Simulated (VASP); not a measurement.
# Br (Im-3m) in VASP: single point with PBE

Aim: the single point of Br with PBE.

All numbers are computed with VASP 6.6.1; they aren't measurements. Logs are shortened: lines on timing, memory, paths and dates and some standing lists are left out, and cuts for length are marked.

## (1) The cell of the first run

The structure is cubic, space group Im-3m (No. 229). Conventional cell: a = 3.526 Å, b = 3.526 Å, c = 3.526 Å, α = 90.00°, β = 90.00°, γ = 90.00°. Br (site symmetry m-3m) has 14 Br at 3.05 to 3.53 Å within 4.0 Å.

## (2) Single point, PBE

INCAR reads:

```
  ALGO = Normal
  EDIFF = 1E-6
  ENCUT = 500
  GGA = PE
  GGA_COMPAT = False
  ISIF = 2
  ISMEAR = -1
  LASPH = True
  LCHARG = False
  LREAL = False
  LWAVE = False
  NBANDS = 10
  NELM = 120
  PREC = Accurate
  SIGMA = 0.08
```

KPOINTS reads:

```
k-points
0
Gamma
  15 15 15
```

POSCAR reads:

```
Br
1.0
   -1.7630714804      1.7630714804      1.7630714804
    1.7630714804     -1.7630714804      1.7630714804
    1.7630714804      1.7630714804     -1.7630714804
Br
1
Direct
    0.0000000000      0.0000000000      0.0000000000
```

Potentials or basis: VASP PAW PBE potentials, release 64 (Br).

Started as:

```console
cat potpaw_PBE.64/Br/POTCAR > POTCAR
mpirun -np 1 vasp_std > vasp.out
```

OUTCAR:

```text
EDIFF = 1E-6
   ENCUT = 500
   GGA = PE
   ISIF = 2
   ISMEAR = -1
   LASPH = True
   LREAL = False
   NELM = 120
   PREC = Accurate

 ion  position               nearest neighbor table
   1  0.000  0.000  0.000-

  LATTYP: Found a body centered cubic cell.
 ALAT       =     3.5261429608

  Lattice vectors:

 A1 = (  -1.7630714804,   1.7630714804,   1.7630714804)
 A2 = (   1.7630714804,  -1.7630714804,   1.7630714804)
 A3 = (   1.7630714804,   1.7630714804,  -1.7630714804)

Analysis of symmetry for initial positions (statically):
=====================================================================
 Subroutine PRICEL returns:
 Original cell was already a primitive cell.

 Routine SETGRP: Setting up the symmetry group for a
 body centered cubic supercell.

 Subroutine GETGRP returns: Found 48 space group operations
 (whereof 48 operations were pure point group operations)
 out of a pool of 48 trial point group operations.

The static configuration has the point symmetry O_h .

Analysis of symmetry for dynamics (positions and initial velocities):
=====================================================================
 Subroutine PRICEL returns:
 Original cell was already a primitive cell.

 Routine SETGRP: Setting up the symmetry group for a
 body centered cubic supercell.

 Subroutine GETGRP returns: Found 48 space group operations
 (whereof 48 operations were pure point group operations)
 out of a pool of 48 trial point group operations.

The dynamic configuration has the point symmetry O_h .

 Subroutine INISYM returns: Found 48 space group operations
 (whereof 48 operations are pure point group operations),
 and found     1 'primitive' translations

----------------------------------------------------------------------------------------

                                     Primitive cell

  volume of cell :      21.9215

  direct lattice vectors                    reciprocal lattice vectors
    -1.763071480  1.763071480  1.763071480     0.000000000  0.283595989  0.283595989
     1.763071480 -1.763071480  1.763071480     0.283595989  0.000000000  0.283595989
     1.763071480  1.763071480 -1.763071480     0.283595989  0.283595989  0.000000000

  length of vectors
     3.053729381  3.053729381  3.053729381     0.401065294  0.401065294  0.401065294

  position of ions in fractional coordinates (direct lattice)
     0.000000000  0.000000000  0.000000000

  ion indices of the primitive-cell ions
   primitive index   ion index
                 1           1

----------------------------------------------------------------------------------------

 KPOINTS: k-points

Automatic generation of k-mesh.
 Grid dimensions read from file:
 generate k-points for:   15   15   15

 Generating k-lattice:

  Cartesian coordinates                     Fractional coordinates (reciprocal lattice)
     0.000000000  0.018906399  0.018906399     0.066666667  0.000000000  0.000000000
     0.018906399  0.000000000  0.018906399     0.000000000  0.066666667  0.000000000
     0.018906399  0.018906399  0.000000000     0.000000000  0.000000000  0.066666667

  Length of vectors
     0.026737686  0.026737686  0.026737686

  Shift w.r.t. Gamma in fractional coordinates (k-lattice)
     0.000000000  0.000000000  0.000000000

 Subroutine IBZKPT returns following result:
 ===========================================

 Found    120 irreducible k-points:

 Following reciprocal coordinates:
            Coordinates               Weight
  0.000000  0.000000  0.000000      1.000000
  0.066667  0.000000  0.000000     12.000000
  0.133333  0.000000  0.000000     12.000000
  0.200000  0.000000  0.000000     12.000000
  0.266667  0.000000  0.000000     12.000000
  0.333333  0.000000  0.000000     12.000000
[... 16 lines left out ...]
  0.333333  0.200000  0.000000     48.000000
  0.400000  0.200000  0.000000     24.000000
 [... further k-points ...]
   k-points           NKPTS =    120   k-points in BZ     NKDIM =    120   number of bands    NBANDS=     10
   number of dos      NEDOS =    301   number of ions     NIONS =      1
   total plane-waves  NPLWV =  13824
   dimension x,y,z NGX =    24 NGY =   24 NGZ =   24
   dimension x,y,z NGXF=    48 NGYF=   48 NGZF=   48
   ions per type =               1
   NGX,Y,Z   is equivalent  to a cutoff of  13.07, 13.07, 13.07 a.u.
   NGXF,Y,Z  is equivalent  to a cutoff of  26.13, 26.13, 26.13 a.u.
 SYSTEM =  unknown system
   PREC   = accura    normal or accurate (medium, high low for compatibility)
   ISTART =      0    job   : 0-new  1-cont  2-samecut
   ICHARG =      2    charge: 1-file 2-atom 10-const
   ISPIN  =      1    spin polarized calculation?
   LNONCOLLINEAR =      F non collinear calculations
   LSORBIT =      F    spin-orbit coupling
   LASPH  =      T    aspherical Exc in radial PAW
   ENCUT  =  500.0 eV  36.75 Ry    6.06 a.u.   5.57  5.57  5.57*2*pi/ulx,y,z
   NELM   =    120;   NELMIN=  2; NELMDL= -5     # of ELM steps
   EDIFF  = 0.1E-05   stopping-criterion for ELM
   LREAL  =      F    real-space projection
   EDIFFG = 0.1E-04   stopping-criterion for IOM
   NSW    =      0    number of steps for IOM
   IBRION =     -1    ionic relax: 0-MD 1-quasi-New 2-CG
   NFREE  =      0    steps in history (QN), initial steepest desc. (CG)
   ISIF   =      2    stress and relaxation
   ISYM   =      2    0-nonsym 1-usesym 2-fastsym
   POTIM  = 0.5000    time-step for ionic-motion
   TEBEG  =    0.0;   TEEND  =   0.0 temperature during run
   PSTRESS=    0.0 pullay stress
   NELECT =       7.0000    total number of electrons
   NUPDOWN=      -1.0000    fix difference up-down
   EMIN   =  10.00;   EMAX   =-10.00  energy-range for DOS
   EFERMI =   0.00;   METHOD = LEGACY
   ISMEAR =    -1;   SIGMA  =   0.08  broadening in eV -4-tet -1-fermi 0-gaus
   EFERMI_NEDOS =   21; number of points for ismear=-14 and -15
   IALGO  =     38    algorithm
   IMIX   =      4    mixing-type and parameters
     AMIX     =   0.40;   BMIX     =  1.00
     AMIX_MAG =   1.60;   BMIX_MAG =  1.00
  volume/ion in A,a.u.               =      21.92       147.93
  Fermi-wavevector in a.u.,A,eV,Ry     =   1.118968  2.114543 17.035705  1.252089
  Thomas-Fermi vector in A             =   2.255603
   LORBIT       =      0    0 simple, 1 ext, 2 COOP (PROOUT), +10 PAW based schemes
   GGA     = PE    functional components
   LHFCALC =     F    Hartree Fock is set to
   AEXX    =    0.0000 exact exchange contribution
   IVDW    =     0    specifies the selected vdW correction
   LEPSILON=     F    determine dielectric tensor
   LRPA    =     F    only Hartree local field effects (RPA)
 non-spin polarized calculation
  energy-cutoff  :      500.00
  volume of cell :       21.92
 maximum number of plane-waves:       571
   NGX = 11   NGY = 11   NGZ = 11

 number of electron       7.0000002 magnetization

 Free energy of the ion-electron system (eV)
  ---------------------------------------------------
  ext. energy  EPLUGINS =         0.00000000
  ---------------------------------------------------
  free energy    TOTEN  =        -0.91296554 eV

  energy without entropy =       -0.88365467  energy(sigma->0) =       -0.89831010

 E-fermi :   3.8476     XC(G=0): -10.1914

 val. band max:        3.8355252778   @ k =   0.3333   0.2000   0.0000
 cond. band min:       3.9023810431   @ k =  -0.4000  -0.4000   0.0667
 fundamental gap:      0.0668557654
 Fermi energy:         3.8476466876

 k-point     1 :       0.0000    0.0000    0.0000
  band No.  band energies     occupation
      1     -12.9117      2.00000
      2       4.9085      0.00000
      3       4.9085      0.00000
      4       4.9085      0.00000
      5      12.9425      0.00000
      6      16.5731      0.00000
      7      16.5731      0.00000
      8      16.5731      0.00000
      9      19.5723      0.00000
     10      19.5723      0.00000

 k-point     2 :       0.0667    0.0000    0.0000
  band No.  band energies     occupation
      1     -12.8408      2.00000
      2       4.4687      0.00085
      3       4.7872      0.00002
      4       4.8907      0.00000
      5      13.3112      0.00000
      6      16.2649      0.00000
      7      16.4382      0.00000
      8      16.8866      0.00000
      9      18.8971      0.00000
     10      19.3740      0.00000

 k-point     3 :       0.1333    0.0000    0.0000
  band No.  band energies     occupation
      1     -12.6325      2.00000
      2       3.3861      1.99377
      3       4.4669      0.00087
      4       4.8398      0.00001
      5      13.8743      0.00000
      6      15.5748      0.00000
      7      16.1777      0.00000
      8      17.7822      0.00000
      9      18.5957      0.00000
     10      19.0792      0.00000

 k-point     4 :       0.2000    0.0000    0.0000
  band No.  band energies     occupation
      1     -12.3014      2.00000
      2       2.0325      2.00000
      3       4.0439      0.15834
      4       4.7629      0.00002
      5      13.4912      0.00000
      6      14.8155      0.00000
      7      16.7869      0.00000
      8      18.9727      0.00000
      9      19.1373      0.00000
     10      19.1597      0.00000
[... 222 lines left out ...]
 k-point    22 :       0.2667    0.2000    0.0000
  band No.  band energies     occupation
      1     -10.9020      2.00000
      2      -0.9422      2.00000
      3       1.6575      2.00000
      4       3.9263      0.54459
      5      12.9383      0.00000
      6      14.5925      0.00000
      7      17.9227      0.00000
      8      19.5429      0.00000
      9      22.6385      0.00000
     10      24.2906      0.00000

 k-point    23 :       0.3333    0.2000    0.0000
  band No.  band energies     occupation
      1     -10.5990      2.00000
      2      -1.4187      2.00000
      3       1.2123      2.00000
      4       3.8355      1.07561
      5      12.7162      0.00000
      6      14.7740      0.00000
      7      18.1851      0.00000
      8      19.9384      0.00000
      9      23.0201      0.00000
     10      25.2463      0.00000

 k-point    24 :       0.4000    0.2000    0.0000
  band No.  band energies     occupation
      1     -10.4838      2.00000
      2      -1.5962      2.00000
      3       1.0617      2.00000
      4       3.8043      1.26443
      5      12.6350      0.00000
      6      14.8512      0.00000
      7      18.3747      0.00000
      8      19.7556      0.00000
      9      23.6482      0.00000
     10      25.9053      0.00000

 [... further k-points ...]

------------------------ aborting loop because EDIFF is reached ----------------------------------------

  FORCE on cell =-STRESS in cart. coord.  units (eV):
  Direction    XX          YY          ZZ          XY          YZ          ZX
  --------------------------------------------------------------------------------------
  -------------------------------------------------------------------------------------
  Total        1.3128533      1.3128533      1.3128533      0.0000000      0.0000000      0.0000000
  in kB       95.9526615     95.9526615     95.9526615      0.0000000      0.0000000      0.0000000
  external PRESSURE =      95.9526615 kB  Pullay stress =       0.0000000 kB

 VOLUME and BASIS-vectors are now :
 -----------------------------------------------------------------------------
  energy-cutoff  :      500.00
  volume of cell :       21.92
      direct lattice vectors                 reciprocal lattice vectors
    -1.763071480  1.763071480  1.763071480     0.000000000  0.283595989  0.283595989
     1.763071480 -1.763071480  1.763071480     0.283595989  0.000000000  0.283595989
     1.763071480  1.763071480 -1.763071480     0.283595989  0.283595989  0.000000000

 POSITION                                       TOTAL-FORCE (eV/Angst)
 -----------------------------------------------------------------------------------
      0.00000      0.00000      0.00000         0.000000     -0.000000     -0.000000
 -----------------------------------------------------------------------------------
    total drift:                                0.000000      0.000000      0.000000

  FREE ENERGIE OF THE ION-ELECTRON SYSTEM (eV)
  ---------------------------------------------------
  free  energy   TOTEN  =        -0.9129655359 eV

  energy  without entropy=       -0.8836546739  energy(sigma->0) =       -0.89831010
```

Run time: 14 s. Hardware: 1 thread of Intel Xeon (Emerald Rapids), shared host; peak memory 0.15 GiB.

Results:

```
Free energy            : -0.9130 eV
Pressure               : 9.6 GPa
Band gap on the k mesh : zero (an odd number of electrons rules out a gap without spin polarisation)
```

Caveat: the cell stands under pressure; an odd number of electrons without spin polarisation forces a metal; a magnetic or distorted state may lie lower.

The gap in the log of VASP goes by the Fermi energy; the results here count the filled bands.